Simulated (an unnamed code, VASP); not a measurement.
## Ta2SiOF2: VASP beside the unnamed code

```
CELL_PARAMETERS angstrom
4.04700 0.00000 0.00000
0.00000 4.04700 0.00000
0.00000 0.00000 6.08967
ATOMIC_POSITIONS crystal
Ta 0.50000 0.00000 0.01302
Ta 0.00000 0.50000 0.01302
Si 0.00000 0.00000 0.26866
O 0.50000 0.50000 0.88555
F 0.00000 0.00000 0.54041
F 0.50000 0.50000 0.27794
```

Change from the starting cell: species swapped into the LaGdCl2O2 type (P4mm, No. 99).

Alike in both runs: functional PBE; k mesh 10 × 10 × 6; occupations gaussian, width 0.1 eV; no spin polarisation.

The unnamed code relaxed the structure, and its values are those at the end. VASP's run is a single point on that final structure, the one shown.

|  | VASP | unnamed code |
| --- | --- | --- |
| version | VASP 6.6.1 | unnamed code |
| potentials or method | VASP PAW PBE potentials, release 64 (Ta_pv, Si, O, F) | scalar-relativistic, plane waves, PAW |
| plane-wave cutoff (eV) | 520 | 420 |
| valence electrons in the cell | 46 | 50 |

```csv
,VASP,unnamed code,unnamed code less VASP
gap on the k mesh at the Fermi level (eV),none,none,-
pressure (GPa),0.2,0.0,-0.15
rms of the force components (eV/Å),0.054,0.001,-0.0535
```

A gap of «none» marks a metal or a gap that the smearing closes. The functional is the same, so the differences come from potentials, cutoffs and numerics. VASP's potentials hold 46 valence electrons a cell and the unnamed code's 50, so a difference there can come from the potentials and not from the codes.

Spin-orbit coupling is off throughout.

How long it took:

|  | VASP | unnamed code |
| --- | --- | --- |
| wall time | not given | 6.9 min |
| run on | 1 core | 1 thread |
| processor | virtual AMD Turin | AMD EPYC (Zen 3) |
| launch command | `mpirun -np 1 vasp_std > vasp.out` | `dft run input.yaml --threads 1 --pin off --max-ram 2560MiB --backend cpu --events-out ev --progress --plain --runs-dir out` |

Each time is that of a single run on a host shared with other jobs, which can slow it. The unnamed code's time covers its whole relaxation, of 8 steps. The unnamed code was a development build.
